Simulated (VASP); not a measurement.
# Si4Mo2C in VASP: notebook, part 2 of 2

VASP 6.6.1. Earlier steps stand in the parts before.

**3. Single point, PBE**

File INCAR:

```
SYSTEM = Si4Mo2C
  PREC = Accurate
  ENCUT = 520
  EDIFF = 1E-6
  ISMEAR = 0
  SIGMA = 0.1
  LREAL = .False.
  LASPH = .True.
  NELM = 60
  ALGO = Normal
  ISIF = 2
  LWAVE = .False.
  LCHARG = .False.
  LDIPOL = .True.
  IDIPOL = 3
  DIPOL = 0.5 0.5 0.355
  GGA = PE
  NBANDS = 33
```

File KPOINTS:

```
Automatic mesh
0
Gamma
  8 8 1
  0 0 0
```

File POSCAR:

```
Si4Mo2C
1.0
    3.2169717285      0.0000000000      0.0000000000
    0.0000000000      3.2169717285      0.0000000000
    0.0000000000      0.0000000000     21.8787970046
Si Mo C
4 2 1
Direct
    0.0000000000      0.0000000000      0.1828254085
    0.0000000000      0.0000000000      0.3015081460
    0.5000000000      0.5000000000      0.3593659936
    0.5000000000      0.5000000000      0.4743769505
    0.5000000000      0.5000000000      0.2421667772
    0.0000000000      0.0000000000      0.4192862006
    0.6250000000      1.0000000000      0.5020785312
```

Potentials or basis: VASP PAW PBE potentials, release 64 (Si, Mo_sv, C).

Started as:

```sh
> cat potpaw_PBE.64/Si/POTCAR potpaw_PBE.64/Mo_sv/POTCAR potpaw_PBE.64/C/POTCAR > POTCAR
> mpirun -np 1 vasp_std > vasp.out
```

OUTCAR:

```text
SYSTEM = Si4Mo2C
   PREC = Accurate
   ENCUT = 520
   EDIFF = 1E-6
   ISMEAR = 0
   LREAL = .False.
   LASPH = .True.
   NELM = 60
   ISIF = 2
   GGA = PE

 ion  position               nearest neighbor table
   1  0.000  0.000  0.183-   2 2.60   5 2.62   5 2.62   5 2.62   5 2.62
   2  0.000  0.000  0.302-   6 2.58   1 2.60   3 2.60   3 2.60   3 2.60   3 2.60   5 2.62   5 2.62
                             5 2.62   5 2.62
   3  0.500  0.500  0.359-   4 2.52   5 2.56   2 2.60   2 2.60   2 2.60   2 2.60   6 2.63   6 2.63
                             6 2.63   6 2.63
   4  0.500  0.500  0.474-   7 1.77   7 1.77   3 2.52   6 2.57   6 2.57   6 2.57   6 2.57
   5  0.500  0.500  0.242-   3 2.56   1 2.62   1 2.62   1 2.62   1 2.62   2 2.62   2 2.62   2 2.62
                             2 2.62
   6  0.000  0.000  0.419-   7 2.18   4 2.57   4 2.57   4 2.57   4 2.57   2 2.58   3 2.63   3 2.63
                             3 2.63   3 2.63   7 2.71
   7  0.625  0.000  0.502-   4 1.77   4 1.77   6 2.18   6 2.71

  LATTYP: Found a simple tetragonal cell.
 ALAT       =     3.2169717285
 C/A-ratio  =     6.8010535532

  Lattice vectors:

 A1 = (   3.2169717285,   0.0000000000,   0.0000000000)
[... 202 lines left out ...]
      4     -33.7081      2.00000
      5     -33.5174      2.00000
      6     -33.3022      2.00000
[... 853 lines left out ...]
     32       5.5061      0.00000
     33       5.9509      0.00000

 [... further k-points ...]

------------------------ aborting loop because EDIFF is reached ----------------------------------------

 vacuum level on the upper side and lower side of the slab       (xc-potential included)         0.546        -0.572

  FORCE on cell =-STRESS in cart. coord.  units (eV):
  Direction    XX          YY          ZZ          XY          YZ          ZX
  --------------------------------------------------------------------------------------
  -------------------------------------------------------------------------------------
  Total        0.5764875      4.1683962      2.1472448      0.0000000      0.0000000     -2.7620516
  in kB        4.0792708     29.4958993     15.1940733      0.0000000      0.0000000    -19.5444947
  external PRESSURE =      16.2564145 kB  Pullay stress =       0.0000000 kB

 VOLUME and BASIS-vectors are now :
 -----------------------------------------------------------------------------
  energy-cutoff  :      520.00
  volume of cell :      226.42
      direct lattice vectors                 reciprocal lattice vectors
     3.216971728  0.000000000  0.000000000     0.310851349  0.000000000  0.000000000
     0.000000000  3.216971728  0.000000000     0.000000000  0.310851349  0.000000000
     0.000000000  0.000000000 21.878797005     0.000000000  0.000000000  0.045706352

 POSITION                                       TOTAL-FORCE (eV/Angst)
 -----------------------------------------------------------------------------------
      0.00000      0.00000      4.00000         0.012757      0.000000      0.560288
      0.00000      0.00000      6.59664        -0.007063      0.000000     -0.795040
      1.60849      1.60849      7.86250        -0.060601      0.000000     -0.510880
      1.60849      1.60849     10.37880        -0.238342      0.000000      1.662720
      1.60849      1.60849      5.29832         0.049822      0.000000     -0.076973
      0.00000      0.00000      9.17348         1.520514      0.000000     -0.867174
      2.01061      0.00000     10.98487        -1.277087      0.000000      0.027058
 -----------------------------------------------------------------------------------
    total drift:                               -0.000019      0.000000      0.000263

  FREE ENERGIE OF THE ION-ELECTRON SYSTEM (eV)
  ---------------------------------------------------
  free  energy   TOTEN  =       -51.4943778955 eV

  energy  without entropy=      -51.4910926521  energy(sigma->0) =      -51.49273527

 vacuum level on the upper side and lower side of the slab         7.068         5.923
```

OSZICAR:

```text
N       E                     dE             d eps       ncg     rms          rms(c)
DAV:   1     0.343312320160E+03    0.34331E+03   -0.25347E+04  2010   0.123E+03
DAV:   2    -0.376220905480E+02   -0.38093E+03   -0.36785E+03  2092   0.309E+02
DAV:   3    -0.553316991366E+02   -0.17710E+02   -0.16946E+02  2134   0.602E+01
[... 21 lines left out ...]
DAV:  25    -0.514943494311E+02   -0.32276E-04   -0.15144E-06  1482   0.280E-03    0.185E-03
DAV:  26    -0.514943712538E+02   -0.21823E-04   -0.19211E-06  1489   0.287E-03    0.196E-03
DAV:  27    -0.514943753225E+02   -0.40687E-05   -0.15801E-07  1321   0.184E-03    0.138E-03
DAV:  28    -0.514943775574E+02   -0.22349E-05   -0.24024E-07  1315   0.181E-03    0.497E-04
DAV:  29    -0.514943778955E+02   -0.33808E-06   -0.64825E-08  1222   0.878E-04
   1 F= -.51494378E+02 E0= -.51492735E+02  d E =-.328524E-02
```

Wall time 3 min (1 thread of Intel Xeon 6975P-C (Granite Rapids), shared host); peak memory 0.39 GiB.

Results:

```yaml
Free_energy: -51.4944 eV
Largest_force: 1.750 eV/Å
Band_gap_on_the_k_mesh: zero (bands 24 and 25 overlap by 0.46 eV)
```

Forces in eV/Å, atoms in the order of the input:
```
Si   0.013  0.000  0.560
Si  -0.007  0.000 -0.795
Si  -0.061  0.000 -0.511
Si  -0.238  0.000  1.663
Mo   0.050  0.000 -0.077
Mo   1.521  0.000 -0.867
C   -1.277  0.000  0.027
```

Levels at points of the mesh, in eV from the Fermi level:
| k point | band 22 | band 23 | band 24 | band 25 | band 26 | band 27 |
| --- | --- | --- | --- | --- | --- | --- |
| (0.00, 0.00, 0.00) | -0.38 | 0.05 | 0.10 | 0.60 | 0.83 | 1.07 |
| (0.50, 0.00, 0.00) | -1.69 | -0.47 | -0.27 | -0.18 | 1.00 | 1.72 |
| (0.00, 0.50, 0.00) | -1.80 | -0.39 | -0.29 | -0.25 | 1.22 | 2.22 |
| (0.50, 0.50, 0.00) | -1.73 | -1.73 | -1.44 | 0.73 | 1.84 | 2.22 |

**4. Single point, PBE**

File INCAR:

```
PREC = Accurate
ENCUT = 520
EDIFF = 1E-7
ISMEAR = 0
SIGMA = 0.1
LREAL = False
LASPH = True
NELM = 80
ALGO = Normal
ISIF = 2
LWAVE = False
LCHARG = False
LDIPOL = True
IDIPOL = 3
DIPOL = 0.5 0.5 0.355
GGA = PE
NBANDS = 33
```

File KPOINTS:

```
regular mesh
0
Gamma
  8 8 1
```

POSCAR, as its differences from that of step 3:

```diff
@@ -14,2 +14,2 @@
     0.0000000000      0.0000000000      0.4192862006
-    0.6250000000      1.0000000000      0.5020785312
+    0.8750000000      1.0000000000      0.5074087216
```

Started as:

```sh
> cat potpaw_PBE.64/Si/POTCAR potpaw_PBE.64/Mo_sv/POTCAR potpaw_PBE.64/C/POTCAR > POTCAR
> mpirun -np 1 vasp_std > vasp.out
```

Wall time 3.7 min (1 thread of Intel Xeon 6975P-C (Granite Rapids), shared host); peak memory 0.39 GiB.

It converged, with:

| Item | Value |
| --- | --- |
| Free energy | -49.7034 eV |
| Largest force | 3.154 eV/Å |
| Band gap on the k mesh | zero (bands 24 and 25 overlap by 0.23 eV) |

Forces in eV/Å, atoms in the order of the input:
```
Si   0.056  0.000  0.620
Si  -0.027  0.000 -1.368
Si   0.244  0.000 -0.933
Si   1.136  0.000  2.942
Mo  -0.033  0.000 -0.285
Mo   0.580  0.000 -0.999
C   -1.956  0.000  0.024
```

Levels at points of the mesh, in eV from the Fermi level:
```tsv
k point	band 22	band 23	band 24	band 25	band 26	band 27
(0.00, 0.00, 0.00)	-0.16	0.00	0.09	0.42	0.62	1.06
(0.50, 0.00, 0.00)	-1.79	-0.43	-0.28	-0.04	1.05	1.73
(0.00, 0.50, 0.00)	-1.40	-1.08	-0.28	-0.14	0.91	2.12
(0.50, 0.50, 0.00)	-1.81	-1.81	-0.71	0.84	1.67	1.93
```

**5. The runs side by side**

| cell | gap on the mesh (eV) | largest force (eV/Å) |
| --- | --- | --- |
| as given, atomic positions A | none | 5.15 |
| as given, atomic positions B | none | 1.75 |
| as given, atomic positions C | none | 3.15 |

Alike in all rows: task single point; level PBE; potentials or basis VASP PAW PBE potentials, release 64 (Si, Mo_sv, C); no spin polarisation; k mesh 8 × 8 × 1; cutoff (eV) 520; smearing gaussian 0.1 eV.

Absolute energies hang on the potentials; compare differences alone.
